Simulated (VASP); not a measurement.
A run of VASP 6.6.1 is set up as follows.

Contents of INCAR:

```
SYSTEM = TiO2
  PREC = Accurate
  ENCUT = 600
  EDIFF = 1E-6
  ISMEAR = -1
  SIGMA = 0.05
  LREAL = .False.
  LASPH = .True.
  NELM = 150
  ALGO = Normal
  ISIF = 3
  LWAVE = .False.
  LCHARG = .False.
  LMAXMIX = 4
  LDAU = .True.
  LDAUTYPE = 2
  LDAUL = 2 -1
  LDAUU = 1 0
  LDAUJ = 0 0
  LDAUPRINT = 1
  GGA = PS
  IBRION = 2
  NSW = 60
  EDIFFG = -0.01
```

Contents of KPOINTS:

```
Automatic mesh
0
Gamma
  10 10 10
  0 0 0
```

Contents of POSCAR:

```
TiO2
1.0
   -1.8921000000      1.8921000000      4.7573000000
    1.8921000000     -1.8921000000      4.7573000000
    1.8921000000      1.8921000000     -4.7573000000
Ti O
2 4
Direct
    0.7500000000      0.2500000000      0.5000000000
    0.0000000000      0.0000000000      0.0000000000
    0.7919000000      0.7919000000      0.0000000000
    0.5419000000      0.0419000000      0.5000000000
    0.9581000000      0.4581000000      0.5000000000
    0.2081000000      0.2081000000      0.0000000000
```

Potentials or basis: VASP PAW PBE potentials, release 64 (Ti_sv, O).

Run with:

```sh
$ cat potpaw_PBE.64/Ti_sv/POTCAR potpaw_PBE.64/O/POTCAR > POTCAR
$ mpirun -np 1 vasp_std > vasp.out
```

Problem. What does it give for the relaxed cell?

Solution. a = 5.481 Å, b = 5.481 Å, c = 5.481 Å, α = 139.58°, β = 139.58°, γ = 58.49°.

Problem. What does it give for the space group after relaxing (to 0.1 Å)?

Solution. I4_1/amd (No. 141).

Eigenvalues of the final occupation matrices:
```csv
site,spin,trace,eigenvalues
site 1 d,1,0.88,0.12 0.12 0.12 0.26 0.26
site 1 d,2,0.88,0.12 0.12 0.12 0.26 0.26
site 2 d,1,0.88,0.12 0.12 0.12 0.26 0.26
site 2 d,2,0.88,0.12 0.12 0.12 0.26 0.26
```

 Zero-point motion and thermal expansion aren't in these numbers.

Timing: the PBEsol+U cell relaxation behind this (6 atoms in its input) took 39 min (wall time) on one MPI rank of Intel Xeon Platinum 8259CL (Skylake/Cascade Lake). The host was shared with other jobs.
